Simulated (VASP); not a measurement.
Crystal: PrW2I2.

```
CELL_PARAMETERS angstrom
4.47279 0.00000 0.00000
-2.23639 3.87355 0.00000
0.00000 0.00000 19.02065
ATOMIC_POSITIONS crystal
Pr 0.00000 0.00000 0.50000
Pr 0.00000 0.00000 0.00000
W 0.66667 0.33333 0.32729
W 0.33333 0.66667 0.82729
W 0.66667 0.33333 0.17271
W 0.33333 0.66667 0.67271
I 0.33333 0.66667 0.39253
I 0.66667 0.33333 0.89253
I 0.33333 0.66667 0.10747
I 0.66667 0.33333 0.60747
```

The cell was generated, and may not be a known phase.

* Program: VASP 6.6.1
* Task: relaxation of cell and atoms
* Functional: PBE
* Potentials or basis: VASP PAW PBE potentials, release 64 (Pr_3, W_sv, I), 4f in core
* Cutoff: 500 eV
* k mesh: 4 × 4 × 1
* Occupations: gaussian, width 0.2 eV
* Spin: no spin polarisation

At the start: pressure -10.5 GPa; volume 32.95 Å³/atom.

Q: How do energy, volume and symmetry change on relaxing?

A: Over 12 steps the energy falls by 692.0 meV/atom and the volume is 26.46 Å³/atom (-19.7 %); space group P6_3/mmc (No. 194, to 0.1 Å) before and after.

Step by step:
```
step  energy change (eV)  largest force (eV/Å)  pressure (GPa)  volume (Å³)
   1              0.0000                1.7907          -10.54       329.54
   2             -2.9373                1.8219           16.85       235.50
   3             -3.9251                1.8900            3.24       260.69
   4             -5.2573                1.5199            3.21       263.57
   5             -5.4991                3.0906            4.18       264.58
   6             -6.2990                1.5364           -1.44       277.45
   7             -6.4089                0.7650           -3.76       284.31
   8             -6.7297                0.4359           -2.79       276.73
   9             -6.9105                0.2108           -0.79       266.28
  10             -6.9107                0.1791           -0.89       266.72
  11             -6.9199                0.1282            0.13       264.19
  12             -6.9203                0.0749           -0.04       264.61
```

Final structure:
```cif
data_structure
_symmetry_space_group_name_H-M 'P 1'
_symmetry_Int_Tables_number 1
_cell_length_a 4.6306
_cell_length_b 4.6306
_cell_length_c 14.2497
_cell_angle_alpha 90.000
_cell_angle_beta 90.000
_cell_angle_gamma 120.000
_cell_volume 264.61
loop_
_atom_site_label
_atom_site_type_symbol
_atom_site_fract_x
_atom_site_fract_y
_atom_site_fract_z
_atom_site_occupancy
Pr1 Pr 0.00000 0.00000 0.50000 1
Pr2 Pr 0.00000 0.00000 0.00000 1
W1 W 0.66667 0.33333 0.33391 1
W2 W 0.33333 0.66667 0.83391 1
W3 W 0.66667 0.33333 0.16609 1
W4 W 0.33333 0.66667 0.66609 1
I1 I 0.33333 0.66667 0.36627 1
I2 I 0.66667 0.33333 0.86627 1
I3 I 0.33333 0.66667 0.13373 1
I4 I 0.66667 0.33333 0.63373 1
```

Caveat: the k points lie up to 0.44 Å⁻¹ apart in the final cell; the volume moved by over 15 % at a fixed basis, so the end points are rough; the run has no spin polarisation; the relaxation stopped at a loose force limit of 0.08 eV/Å, so its end isn't a converged minimum.

The PBE cell relaxation behind this (10 atoms in its input) took 14 min on one MPI rank of Intel Xeon 6975P-C (Granite Rapids). The command was `mpirun -np 1 vasp_std > vasp.out`. The host was shared, so the time is rough.
